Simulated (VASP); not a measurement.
# Si2Ge3 (P4/mmm) in VASP: further runs

The runs below take Si2Ge3 through single point, relaxation of cell and atoms, with PBE.

Program: VASP 6.6.1. These are calculated values, not measurements. Logs are shortened: lines on timing, memory, paths and dates and some standing lists are left out, and cuts for length are marked.

### 1 The cell of the first run

It takes space group P4/mmm (No. 123, tetragonal). Conventional cell: a = 3.490 Å, b = 3.490 Å, c = 7.888 Å, α = 90.00°, β = 90.00°, γ = 90.00°. Within 3.1 Å of Si (site symmetry 4mm) lie 1 Si at 2.37 Å and 5 Ge at 2.62 to 2.76 Å. Ge (site symmetry 4mm) has 4 Si at 2.62 Å and 8 Ge at 3.10 to 3.49 Å within 3.5 Å. Ge (site symmetry 4/mmm) has 2 Si at 2.76 Å and 12 Ge at 3.10 to 3.49 Å within 3.6 Å.

The cell was generated, and may not be a known phase.

### 2 Single point, PBE

Input file INCAR:

```
PREC = Accurate
ENCUT = 520
EDIFF = 1E-7
ISMEAR = 0
SIGMA = 0.1
LREAL = F
LASPH = T
NELM = 100
ALGO = Normal
ISIF = 2
LWAVE = F
LCHARG = F
GGA = PE
NBANDS = 33
```

Input file KPOINTS:

```
regular mesh
0
Gamma
  4 4 4
```

Input file POSCAR:

```
Si2Ge3
1.0
    3.4898853602      0.0000000000      0.0000000000
    0.0000000000      3.4898853602      0.0000000000
    0.0000000000      0.0000000000      7.8882439886
Si Ge
2 3
Direct
    0.0000000000      0.0000000000      0.6504181704
    0.0000000000      0.0000000000      0.3495818296
    0.5000000000      0.5000000000      0.2380657733
    0.5000000000      0.5000000000      0.7619342267
    0.0000000000      0.0000000000      0.0000000000
```

Potentials or basis: VASP PAW PBE potentials, release 64 (Si, Ge_d).

Run with:

```bash
> cat potpaw_PBE.64/Si/POTCAR potpaw_PBE.64/Ge_d/POTCAR > POTCAR
> mpirun -np 1 vasp_std > vasp.out
```

OUTCAR:

```text
PREC = Accurate
   ENCUT = 520
   EDIFF = 1E-7
   ISMEAR = 0
   LREAL = F
   LASPH = T
   NELM = 100
   ISIF = 2
   GGA = PE

 ion  position               nearest neighbor table
   1  0.000  0.000  0.650-   2 2.37   4 2.62   4 2.62   4 2.62   4 2.62   5 2.76
   2  0.000  0.000  0.350-   1 2.37   3 2.62   3 2.62   3 2.62   3 2.62   5 2.76
   3  0.500  0.500  0.238-   2 2.62   2 2.62   2 2.62   2 2.62
   4  0.500  0.500  0.762-   1 2.62   1 2.62   1 2.62   1 2.62
   5  0.000  0.000  0.000-   1 2.76   2 2.76

  LATTYP: Found a simple tetragonal cell.
 ALAT       =     3.4898853602
 C/A-ratio  =     2.2603160776

  Lattice vectors:

 A1 = (   3.4898853602,   0.0000000000,   0.0000000000)
 A2 = (   0.0000000000,   3.4898853602,   0.0000000000)
 A3 = (   0.0000000000,   0.0000000000,   7.8882439886)

Analysis of symmetry for initial positions (statically):
=====================================================================
 Subroutine PRICEL returns:
 Original cell was already a primitive cell.

 Routine SETGRP: Setting up the symmetry group for a
 simple tetragonal supercell.

 Subroutine GETGRP returns: Found 16 space group operations
 (whereof 16 operations were pure point group operations)
 out of a pool of 16 trial point group operations.

The static configuration has the point symmetry D_4h.

Analysis of symmetry for dynamics (positions and initial velocities):
=====================================================================
 Subroutine PRICEL returns:
 Original cell was already a primitive cell.

 Routine SETGRP: Setting up the symmetry group for a
 simple tetragonal supercell.

 Subroutine GETGRP returns: Found 16 space group operations
 (whereof 16 operations were pure point group operations)
 out of a pool of 16 trial point group operations.

The dynamic configuration has the point symmetry D_4h.

 Subroutine INISYM returns: Found 16 space group operations
 (whereof 16 operations are pure point group operations),
 and found     1 'primitive' translations

----------------------------------------------------------------------------------------

                                     Primitive cell

  volume of cell :      96.0733

  direct lattice vectors                    reciprocal lattice vectors
     3.489885360  0.000000000  0.000000000     0.286542364  0.000000000  0.000000000
     0.000000000  3.489885360  0.000000000     0.000000000  0.286542364  0.000000000
     0.000000000  0.000000000  7.888243989     0.000000000  0.000000000  0.126770927

  length of vectors
     3.489885360  3.489885360  7.888243989     0.286542364  0.286542364  0.126770927
[... 84 lines left out ...]
   IBRION =     -1    ionic relax: 0-MD 1-quasi-New 2-CG
   NFREE  =      0    steps in history (QN), initial steepest desc. (CG)
   ISIF   =      2    stress and relaxation
   ISYM   =      2    0-nonsym 1-usesym 2-fastsym
   POTIM  = 0.5000    time-step for ionic-motion
   TEBEG  =    0.0;   TEEND  =   0.0 temperature during run
   PSTRESS=    0.0 pullay stress
   NELECT =      50.0000    total number of electrons
   NUPDOWN=      -1.0000    fix difference up-down
   EMIN   =  10.00;   EMAX   =-10.00  energy-range for DOS
   EFERMI =   0.00;   METHOD = LEGACY
   ISMEAR =     0;   SIGMA  =   0.10  broadening in eV -4-tet -1-fermi 0-gaus
   EFERMI_NEDOS =   21; number of points for ismear=-14 and -15
   IALGO  =     38    algorithm
   IMIX   =      4    mixing-type and parameters
     AMIX     =   0.40;   BMIX     =  1.00
     AMIX_MAG =   1.60;   BMIX_MAG =  1.00
  volume/ion in A,a.u.               =      19.21       129.67
  Fermi-wavevector in a.u.,A,eV,Ry     =   1.316833  2.488453 23.593161  1.734048
  Thomas-Fermi vector in A             =   2.446917
   LORBIT       =      0    0 simple, 1 ext, 2 COOP (PROOUT), +10 PAW based schemes
   GGA     = PE    functional components
   LHFCALC =     F    Hartree Fock is set to
   AEXX    =    0.0000 exact exchange contribution
   IVDW    =     0    specifies the selected vdW correction
   LEPSILON=     F    determine dielectric tensor
   LRPA    =     F    only Hartree local field effects (RPA)
 non-spin polarized calculation
 Gauss-broadening in eV      SIGMA  =   0.10
  energy-cutoff  :      520.00
  volume of cell :       96.07
 maximum number of plane-waves:      2645
 NGX is ok and might be reduce to    28

 number of electron      49.9999976 magnetization

 Free energy of the ion-electron system (eV)
  ---------------------------------------------------
  ext. energy  EPLUGINS =         0.00000000
  ---------------------------------------------------
  free energy    TOTEN  =       -22.20217776 eV

  energy without entropy =      -22.18955596  energy(sigma->0) =      -22.19586686

 E-fermi :   6.4697     XC(G=0): -10.6158

 val. band max:        6.3989409146   @ k =   0.5000   0.5000   0.5000
 cond. band min:       6.4784354698   @ k =   0.2500   0.0000   0.5000
 fundamental gap:      0.0794945553
 Fermi energy:         6.4696939952

 k-point     1 :       0.0000    0.0000    0.0000
  band No.  band energies     occupation
      1     -18.2952      2.00000
      2     -18.2884      2.00000
      3     -18.2748      2.00000
      4     -18.2748      2.00000
      5     -18.2743      2.00000
      6     -18.0651      2.00000
[... 637 lines left out ...]
     32      11.3381      0.00000
     33      12.8816      0.00000

------------------------ aborting loop because EDIFF is reached ----------------------------------------

  FORCE on cell =-STRESS in cart. coord.  units (eV):
  Direction    XX          YY          ZZ          XY          YZ          ZX
  --------------------------------------------------------------------------------------
  -------------------------------------------------------------------------------------
  Total        0.0181367      0.0181367     -0.0890194      0.0000000      0.0000000     -0.0000000
  in kB        0.3024586      0.3024586     -1.4845431      0.0000000      0.0000000     -0.0000000
  external PRESSURE =      -0.2932087 kB  Pullay stress =       0.0000000 kB

 VOLUME and BASIS-vectors are now :
 -----------------------------------------------------------------------------
  energy-cutoff  :      520.00
  volume of cell :       96.07
      direct lattice vectors                 reciprocal lattice vectors
     3.489885360  0.000000000  0.000000000     0.286542364  0.000000000  0.000000000
     0.000000000  3.489885360  0.000000000     0.000000000  0.286542364  0.000000000
     0.000000000  0.000000000  7.888243989     0.000000000  0.000000000  0.126770927

 POSITION                                       TOTAL-FORCE (eV/Angst)
 -----------------------------------------------------------------------------------
      0.00000      0.00000      5.13066        -0.000000     -0.000000      0.010480
      0.00000      0.00000      2.75759        -0.000000     -0.000000     -0.010480
      1.74494      1.74494      1.87792        -0.000000      0.000000      0.020503
      1.74494      1.74494      6.01032         0.000000      0.000000     -0.020503
      0.00000      0.00000      0.00000        -0.000000     -0.000000      0.000000
 -----------------------------------------------------------------------------------
    total drift:                                0.000000      0.000000      0.000000

  FREE ENERGIE OF THE ION-ELECTRON SYSTEM (eV)
  ---------------------------------------------------
  free  energy   TOTEN  =       -22.2021777608 eV

  energy  without entropy=      -22.1895559552  energy(sigma->0) =      -22.19586686
```

Run time: 2.8 min. Hardware: 1 thread of AMD EPYC, shared host; peak memory 0.19 GiB.

What came out:

```yaml
Free_energy: -22.2022 eV
Pressure: 0.0 GPa
Largest_force: 0.021 eV/Å
Band_gap_on_the_k_mesh: zero (bands 25 and 26 overlap by 4.02 eV)
```

Forces on the atoms (eV/Å):
```
Si   0.000  0.000  0.010
Si   0.000  0.000 -0.010
Ge   0.000  0.000  0.021
Ge   0.000  0.000 -0.021
Ge   0.000  0.000  0.000
```

Caveat: the k points lie up to 0.45 Å⁻¹ apart, too coarse for converged energies and pressures of a metal.

### 3 Single point, PBE

This run uses another cell than the first one, of 20.73 Å³/atom.

Input file INCAR:

```
PREC = Accurate
ENCUT = 520
EDIFF = 1E-6
ISMEAR = 0
SIGMA = 0.1
LREAL = F
LASPH = T
NELM = 60
ALGO = Normal
ISIF = 2
LWAVE = F
LCHARG = F
GGA = PE
NBANDS = 33
```

KPOINTS is that of step 2.

Input file POSCAR:

```
Si2Ge3
1.0
    4.0109328100      0.0000000000      0.0000000000
    0.0000000000      4.0109328100      0.0000000000
    0.0000000000      0.0000000000      6.4433883500
Si Ge
2 3
Direct
    0.0000000000      0.0000000000      0.7761485900
    0.0000000000      0.0000000000      0.2238514100
    0.5000000000      0.5000000000      0.1977311800
    0.5000000000      0.5000000000      0.8022688200
    0.0000000000      0.0000000000      0.0000000000
```

Potentials or basis: VASP PAW PBE potentials, release 64 (Si, Ge_d).

Run with:

```bash
> cat potpaw_PBE.64/Si/POTCAR potpaw_PBE.64/Ge_d/POTCAR > POTCAR
> mpirun -np 1 vasp_std > vasp.out
```

It took 2.4 min on 1 thread of AMD EPYC, shared host; peak memory 0.18 GiB.

It converged, with:

- Free energy: 10.2360 eV
- Pressure: 94.2 GPa
- Largest force: 65.080 eV/Å
- Band gap on the k mesh: zero (bands 25 and 26 overlap by 1.40 eV)

Forces on the atoms (eV/Å):
```
Si    0.000   0.000 -65.080
Si    0.000   0.000  65.080
Ge    0.000   0.000   1.680
Ge    0.000   0.000  -1.680
Ge    0.000   0.000   0.000
```

Stress tensor (GPa, compression positive):
```
 -4.24   0.00   0.00
  0.00  -4.24   0.00
  0.00   0.00 291.08
```

Levels at points of the mesh, in eV from the Fermi level:
| k point | band 23 | band 24 | band 25 | band 26 | band 27 | band 28 |
| --- | --- | --- | --- | --- | --- | --- |
| (0.00, 0.00, 0.00) | -1.19 | -1.19 | 0.59 | 0.82 | 1.72 | 2.43 |
| (0.50, 0.00, 0.00) | -2.26 | -0.73 | -0.23 | 0.19 | 0.56 | 1.56 |
| (0.50, 0.50, 0.00) | -3.47 | -3.37 | -1.43 | 0.93 | 0.93 | 1.26 |
| (0.00, 0.00, 0.50) | -1.86 | -1.45 | -1.45 | 1.87 | 2.06 | 2.80 |
| (0.50, 0.00, 0.50) | -1.66 | -1.14 | -0.62 | 0.31 | 0.31 | 1.30 |
| (0.50, 0.50, 0.50) | -3.82 | -1.74 | -0.98 | -0.12 | 2.23 | 2.23 |

Caveat: the k points lie up to 0.39 Å⁻¹ apart, too coarse for converged energies and pressures of a metal; atoms lie so close that the PAW spheres overlap strongly, which falsifies energies and pressures; forces of over 1 eV/Å act on the atoms, so gaps and moduli don't describe the material at rest.

### 4 Single point, PBE

This run uses another cell than the first one, of 18.89 Å³/atom.

Input file INCAR:

```
SYSTEM = Si2Ge3
PREC = Accurate ; ENCUT = 520
EDIFF = 1E-6 ; ISMEAR = 0
SIGMA = 0.1 ; LREAL = .FALSE.
LASPH = .TRUE. ; NELM = 80
ALGO = Normal ; ISIF = 2
LWAVE = .FALSE. ; LCHARG = .TRUE.
GGA = PE ; LELF = .TRUE.
LVHAR = .TRUE. ; NBANDS = 33
```

Input file KPOINTS:

```
regular mesh
0
G
  6 6 2
  0 0 0
```

Input file POSCAR:

```
Si2Ge3
1.0
    3.4177661631      0.0000000000      0.0000000000
    0.0000000000      3.4177661631      0.0000000000
    0.0000000000      0.0000000000      8.0840781816
Si Ge
2 3
Direct
    0.0000000000      0.0000000000      0.6471745125
    0.0000000000      0.0000000000      0.3528254875
    0.5000000000      0.5000000000      0.2308021264
    0.5000000000      0.5000000000      0.7691978736
    0.0000000000      0.0000000000      0.0000000000
```

Run with:

```bash
> cat potpaw_PBE.64/Si/POTCAR potpaw_PBE.64/Ge_d/POTCAR > POTCAR
> mpirun -np 1 vasp_std > vasp.out
```

Wall time 2.7 min (1 thread of AMD EPYC, shared host); peak memory 0.19 GiB.

It converged, with:

- Free energy: -22.3268 eV
- Pressure: 0.2 GPa
- Largest force: 0.008 eV/Å
- Band gap on the k mesh: zero (bands 25 and 26 overlap by 4.65 eV)

Forces on the atoms (eV/Å):
```
Si   0.000  0.000  0.000
Si   0.000  0.000  0.000
Ge   0.000  0.000  0.008
Ge   0.000  0.000 -0.008
Ge   0.000  0.000  0.000
```

Stress tensor (GPa, compression positive):
```
0.13 0.00 0.00
0.00 0.13 0.00
0.00 0.00 0.30
```

Levels at points of the mesh, in eV from the Fermi level:
```
           k point  band 21  band 22  band 23  band 24  band 25  band 26  band 27  band 28  band 29  band 30
(0.00, 0.00, 0.00)    -1.07    -1.07     0.02     0.02     0.15     0.32     2.43     2.67     2.67     3.52
(0.50, 0.00, 0.00)    -4.53    -2.02    -0.29    -0.13     1.21     1.68     2.31     2.82     3.36     3.97
(0.50, 0.50, 0.00)    -5.47    -5.36    -4.30    -4.30    -1.66    -1.66    -0.93     0.04     1.40     2.15
(0.00, 0.00, 0.50)    -0.66    -0.66    -0.65    -0.64    -0.64     1.14     2.78     3.60     3.60     3.80
(0.50, 0.00, 0.50)    -4.46    -3.62    -2.22     1.95     2.49     2.52     2.57     2.66     3.43     3.81
(0.50, 0.50, 0.50)    -5.05    -4.99    -4.99    -3.48    -2.59    -0.64    -0.64    -0.17     0.88     1.44
```

Caveat: the k points lie up to 0.39 Å⁻¹ apart, too coarse for converged energies and pressures of a metal.

### 5 Relaxation of cell and atoms, PBE

This run uses another cell than the first one, of 20.73 Å³/atom.

Input file INCAR:

```
ALGO = Normal
EDIFF = 1E-7
EDIFFG = -0.04
ENCUT = 600
GGA = PE
IBRION = 2
ISIF = 3
ISMEAR = 0
LASPH = True
LCHARG = False
LREAL = False
LWAVE = False
NELM = 100
NSW = 90
PREC = Accurate
SIGMA = 0.1
```

Input file KPOINTS:

```
k-points
0
Gamma
  4 4 4
```

Input file POSCAR:

```
Si2Ge3
1.0
    4.0109328100      0.0000000000      0.0000000000
    0.0000000000      4.0109328100      0.0000000000
    0.0000000000      0.0000000000      6.4433883500
Si Ge
2 3
Direct
    0.0000000000      0.0000000000      0.7761485900
    0.0000000000      0.0000000000      0.2238514100
    0.5000000000      0.5000000000      0.1977311800
    0.5000000000      0.5000000000      0.8022688200
    0.0000000000      0.0000000000      0.0000000000
```

Run with:

```bash
> cat potpaw_PBE.64/Si/POTCAR potpaw_PBE.64/Ge_d/POTCAR > POTCAR
> mpirun -np 1 vasp_std > vasp.out
```

It took 54 min on 1 thread of AMD EPYC, shared host; peak memory 0.23 GiB.

It converged, with:

```
Free energy                           : -22.3081 eV
Relaxed volume                        : 18.71 Å³/atom
Relaxed cell                          : a = 3.304 Å, b = 3.304 Å, c = 8.569 Å, α = 90.00°, β = 90.00°, γ = 90.00°
Space group after relaxing (to 0.1 Å) : P4/mmm (No. 123)
Pressure after relaxing               : 0.0 GPa
Largest force after relaxing          : 0.025 eV/Å
Band gap on the k mesh                : zero (bands 25 and 26 overlap by 4.47 eV)
```

Forces in eV/Å, atoms in the order of the input:
```
Si   0.000  0.000 -0.025
Si   0.000  0.000  0.025
Ge   0.000  0.000 -0.004
Ge   0.000  0.000  0.004
Ge   0.000  0.000  0.000
```

Final structure:
```xyz
5
Lattice="3.3038 0.0000 0.0000 0.0000 3.3038 0.0000 0.0000 0.0000 8.5687" Properties=species:S:1:pos:R:3 pbc="T T T"
Si    0.0000    0.0000    3.0978
Si    0.0000    0.0000    5.4709
Ge    1.6519    1.6519    1.9172
Ge    1.6519    1.6519    6.6515
Ge    0.0000    0.0000    0.0000
```

Levels at points of the mesh, in eV from the Fermi level:
```csv
k point,band 23,band 24,band 25,band 26,band 27,band 28
"(0.00, 0.00, 0.00)",0.41,0.41,0.61,1.26,2.70,2.82
"(0.50, 0.00, 0.00)",-1.08,-1.06,0.32,2.30,2.95,3.36
"(0.50, 0.50, 0.00)",-4.43,-4.43,-2.03,-2.03,-0.93,-0.53
"(0.00, 0.00, 0.50)",-0.20,-0.14,-0.14,1.45,2.60,3.66
"(0.50, 0.00, 0.50)",-2.88,1.72,2.44,2.78,2.98,3.11
"(0.50, 0.50, 0.50)",-5.05,-3.81,-2.39,-1.13,-1.13,-0.37
```

Caveat: the k points lie up to 0.48 Å⁻¹ apart in the final cell, too coarse for converged energies and pressures of a metal; a cell axis changed by over 15 % at a fixed basis, so the end point is rough.

(Part 1 of 2 ends here.)

The gap in the log of VASP goes by the Fermi energy; the results here count the filled bands.